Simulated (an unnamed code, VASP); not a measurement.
KY3Hg in VASP and in the unnamed code

File INCAR:

```
SYSTEM = KY3Hg
  PREC = Accurate
  ENCUT = 520
  EDIFF = 1E-6
  ISMEAR = 0
  SIGMA = 0.1
  LREAL = .FALSE.
  LASPH = .TRUE.
  NELM = 80
  ALGO = Normal
  ISIF = 2
  LWAVE = .FALSE.
  LCHARG = .FALSE.
  GGA = PE
  NBANDS = 35
```

The input KPOINTS:

```
regular mesh
0
G
  4 4 4
  0 0 0
```

The input POSCAR:

```
KY3Hg
1.0
    5.5651462800      0.0000000000      0.0000000000
    0.0000000000      5.5651462800      0.0000000000
    0.0000000000      0.0000000000      5.3074850800
K Y Hg
1 3 1
Direct
    0.5000000000      0.5000000000      0.0000000000
    0.0000000000      0.5000000000      0.0000000000
    0.5000000000      0.0000000000      0.0000000000
    0.0000000000      0.0000000000      0.0000000000
    0.5000000000      0.5000000000      0.5000000000
```

Input for the unnamed code:

```yaml
crystal:
  lattice:
    - [5.56514628, 0.0, 0.0]
    - [0.0, 5.56514628, 0.0]
    - [0.0, 0.0, 5.30748508]
  atoms:
    - { symbol: K, position: [0.5, 0.5, 0.0] }
    - { symbol: "Y", position: [0.0, 0.5, 0.0] }
    - { symbol: "Y", position: [0.5, 0.0, 0.0] }
    - { symbol: "Y", position: [0.0, 0.0, 0.0] }
    - { symbol: Hg, position: [0.5, 0.5, 0.5] }
basis:
  ecutwfc: 420
kpoints:
  mp_grid: { grid: [4, 4, 4] }
hamiltonian:
  xc: pbe
scf:
  occupations: { method: gaussian, width: 0.1 }
  lower_state_search: "off"
output:
  forces: true
  stress: true
  eigenvalues: true
```

Alike in both runs: task single point; functional PBE; k mesh 4 × 4 × 4; occupations gaussian, width 0.1 eV; no spin polarisation.

```csv
,VASP,unnamed code
version,VASP 6.6.1,unnamed code
potentials or method,"VASP PAW PBE potentials, release 64 (K_sv, Y_sv, Hg)","scalar-relativistic, plane waves, PAW"
plane-wave cutoff (eV),520,420
valence electrons in the cell,54,62
```

The unnamed code gave:

| Quantity | Value |
| --- | --- |
| gap on the k mesh at the Fermi level (eV) | none |
| pressure (GPa) | 9.9 |
| traceless stress, the component that is largest in VASP (GPa) | -5.76 |

Problem. Which values does VASP return?

Solution. gap on the k mesh at the Fermi level (eV): none; pressure (GPa): 10.0; traceless stress, the component that is largest in VASP (GPa): -5.63.

A gap of «none» marks a metal or a gap that the smearing closes. With one functional, cell and mesh, what is left measures potentials, basis and numerics. VASP's potentials hold 54 valence electrons a cell and the unnamed code's 62, so a difference there can come from the potentials and not from the codes.

Neither program's run includes spin-orbit coupling.

Run times:

- unnamed code: 3.4 s of wall time on 1 thread of an Intel Xeon 6975P-C (Granite Rapids), started by `dft run input.yaml --threads 1 --pin off --max-ram 2560MiB --backend cpu --events-out ev --progress --plain --runs-dir out`.

Each time is that of a single run on a host shared with other jobs, which can slow it. A time includes anything else that the run computed. The unnamed code was a development build.
